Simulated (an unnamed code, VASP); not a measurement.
# RbAgS2 in VASP and in the unnamed code

```
Rb Ag S
1.0
     4.81146    0.00000    0.00000
    -2.40573    4.16684    0.00000
     0.00000    0.00000    6.26415
Rb Ag S
1 1 2
Cartesian
  0.0000 0.0000 0.0000
  0.0000 0.0000 3.1321
  0.0000 2.7779 0.0000
  2.4057 1.3889 0.0000
```

Alike in both runs: task relaxation of cell and atoms; functional PBE; k mesh 6 × 6 × 4; occupations gaussian, width 0.1 eV; no spin polarisation.

```csv
,VASP,unnamed code
version,VASP 6.6.1,unnamed code
potentials or method,"VASP PAW PBE potentials, release 64 (Rb_sv, Ag_sv_GW, S)","scalar-relativistic, plane waves, PAW"
plane-wave cutoff (eV),630,420
valence electrons in the cell,40,40
```

|  | VASP | unnamed code | unnamed code less VASP |
| --- | --- | --- | --- |
| gap on the k mesh at the Fermi level, each at its own relaxed structure (eV) | none | none | - |
| relaxed volume (Å³/atom) | 38.85 | 40.20 | +1.353 |
| relaxed length of the cell vector where the two differ most in proportion (Å) | 6.505 | 6.668 | +0.1627 |

A gap of «none» marks a metal or a gap that the smearing closes.

Noted on VASP's run: the volume moved by over 15 %.

Cost of the runs:

- unnamed code: 33 s of wall time on 1 thread of an Arm Neoverse V1, started by `dft run input.yaml --threads 1 --pin off --max-ram 2048MiB --backend cpu --events-out ev --progress --plain --runs-dir out`.

Each time is that of a single run on a shared host, so it is rough. The unnamed code's time covers its whole relaxation, of 7 steps. The unnamed code was a development build.
